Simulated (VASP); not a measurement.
Write the native input for VASP 6.6.1 that does the following.

```
Task                   : single point
Functional             : PBE
Potentials or basis    : VASP PAW PBE potentials, release 64 (Yb)
Cutoff                 : 520 eV
k mesh                 : 17 × 17 × 17
Occupations            : fermi-dirac, width 0.05 eV
Spin                   : collinear spin, ferromagnetic start
Starting moments       : [1.0] μB
Dipole correction      : no
Further INCAR settings : ALGO = Normal; EDIFF = 1e-06; NBANDS = 22
```

The structure of Yb lies in POSCAR:

```
Yb
1.0
    0.0000000000      2.5399968552      2.5399968552
    2.5399968552      0.0000000000      2.5399968552
    2.5399968552      2.5399968552      0.0000000000
Yb
1
Direct
    0.0000000000      0.0000000000      0.0000000000
```

One way to write it, as run:

INCAR

```
SYSTEM = Yb
PREC = Accurate ; ENCUT = 520
EDIFF = 1E-6 ; ISMEAR = -1
SIGMA = 0.05 ; LREAL = .False.
LASPH = .True. ; NELM = 150
ALGO = Normal ; ISIF = 2
LWAVE = .False. ; LCHARG = .False.
ISPIN = 2 ; MAGMOM = 1
LORBIT = 11 ; LMAXMIX = 6
GGA = PE ; NBANDS = 22
```

KPOINTS

```
Automatic mesh
0
Gamma
  17 17 17
  0 0 0
```

Potentials or basis: VASP PAW PBE potentials, release 64 (Yb).

Launch:

```bash
$ cat potpaw_PBE.64/Yb/POTCAR > POTCAR
$ mpirun -np 1 vasp_std > vasp.out
```

Results of the run:

| Quantity | Value |
| --- | --- |
| Pressure | -0.7 GPa |
| Band gap on the k mesh | zero (filled and empty bands overlap) |
| Net moment | 0.00 μB per cell |
| Valence electrons inside the program's atomic spheres | Yb 22.14 |

Caveat: spin-orbit coupling is left out, which moves the levels of the heavy elements.

Run time: 16 min on 1 thread of Intel(R) Xeon(R) Platinum 8259CL CPU @ 2.50GHz (Skylake/Cascade Lake), on a shared host, peak memory 0.34 GiB.
